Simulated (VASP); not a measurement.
Write the native input for VASP 6.6.1 that does the following.

| Property | Result |
| --- | --- |
| Task | single point |
| Functional | r2SCAN |
| Potentials or basis | VASP PAW PBE potentials, release 64 (Ni) |
| Cutoff | 520 eV |
| k mesh | 13 × 13 × 13 |
| Occupations | methfessel-paxton, width 0.0173 eV |
| Spin | no spin polarisation |
| Dipole correction | no |
| Further INCAR settings | ALGO = Normal; EDIFF = 1e-06; NBANDS = 11 |

Crystal: Ni.

```
Ni
1.0
     0.00000    1.70472    1.70472
     1.70472    0.00000    1.70472
     1.70472    1.70472    0.00000
Ni
1
Direct
  0.00000 0.00000 0.00000
```

One way to write it, as run:

POSCAR

```
Ni
1.0
    0.0000000000      1.7047240000      1.7047240000
    1.7047240000      0.0000000000      1.7047240000
    1.7047240000      1.7047240000      0.0000000000
Ni
1
Direct
    0.0000000000      0.0000000000      0.0000000000
```

INCAR.step1

```
PREC = Accurate ; ENCUT = 520
ISMEAR = 1 ; SIGMA = 0.0173
LREAL = F ; LASPH = T
NELM = 60 ; NBANDS = 11
GGA = PE ; ALGO = Normal
EDIFF = 1E-4 ; LWAVE = T
LCHARG = F
```

INCAR.step2

```
PREC = Accurate ; ENCUT = 520
EDIFF = 1E-6 ; ISMEAR = 1
SIGMA = 0.0173 ; LREAL = F
LASPH = T ; NELM = 60
ALGO = Normal ; ISIF = 2
LWAVE = F ; LCHARG = F
METAGGA = R2SCAN ; LMIXTAU = T
NBANDS = 11 ; ISTART = 1
```

KPOINTS

```
regular mesh
0
Gamma
  13 13 13
```

Potentials or basis: VASP PAW PBE potentials, release 64 (Ni).

Launch:

```sh
$ cat potpaw_PBE.64/Ni/POTCAR > POTCAR
$ cp INCAR.step1 INCAR
$ mpirun -np 1 vasp_std > vasp.out
$ cp INCAR.step2 INCAR
$ mpirun -np 1 vasp_std > vasp.out
```

It gave:

```json
{
 "Pressure": "12.6 GPa",
 "Band gap on the k mesh": "zero (band 5 reaches 10.57 eV, above the bottom of band 6 at 9.38 eV)"
}
```

Caveat: the PAW data sets were made with another functional, which shifts forces and pressure a little; the run has no spin polarisation.

Wall time 15 s on 1 thread of Intel(R) Xeon(R) 6975P-C (Granite Rapids), with other jobs on the host, peak memory 0.12 GiB.
